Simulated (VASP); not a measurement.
MgCl4, 5 atoms in the cell. The structure is trigonal, space group P-3m1 (No. 164). Conventional cell: a = 3.759 Å, b = 3.759 Å, c = 11.524 Å, α = 90.00°, β = 90.00°, γ = 120.00°. Within 3.4 Å of Mg (site symmetry -3m) lie 6 Cl at 2.55 Å. Cl (site symmetry 3m) has 1 Cl at 2.00 Å within 2.7 Å. Within 3.5 Å of Cl (site symmetry 3m) lie 3 Mg at 2.55 Å and 3 Cl at 3.45 Å. 

```yaml
Program: VASP 6.6.1
Task: single point
Functional: PBE
Potentials_or_basis: VASP PAW PBE potentials, release 64 (Mg, Cl)
Cutoff: 600 eV
k_mesh: 6 × 6 × 2
Occupations: gaussian, width 0.1 eV
Spin: no spin polarisation
Dipole_correction: no
Further_INCAR_settings: ALGO = Normal; EDIFF = 1e-06; NBANDS = 23
```

Potentials or basis: VASP PAW PBE potentials, release 64 (Mg, Cl).

Command:

```sh
$ cat potpaw_PBE.64/Mg/POTCAR potpaw_PBE.64/Cl/POTCAR > POTCAR
$ mpirun -np 1 vasp_std > vasp.out
```

Hardware: 1 thread of Intel Xeon 8481C, with other jobs on the host.

Question: How long does it take, and how much memory?

Answer: It took 2.1 min on 1 thread of Intel Xeon 8481C, on a shared host, peak memory 0.28 GiB. Counts: scf iterations 16, k points 14.
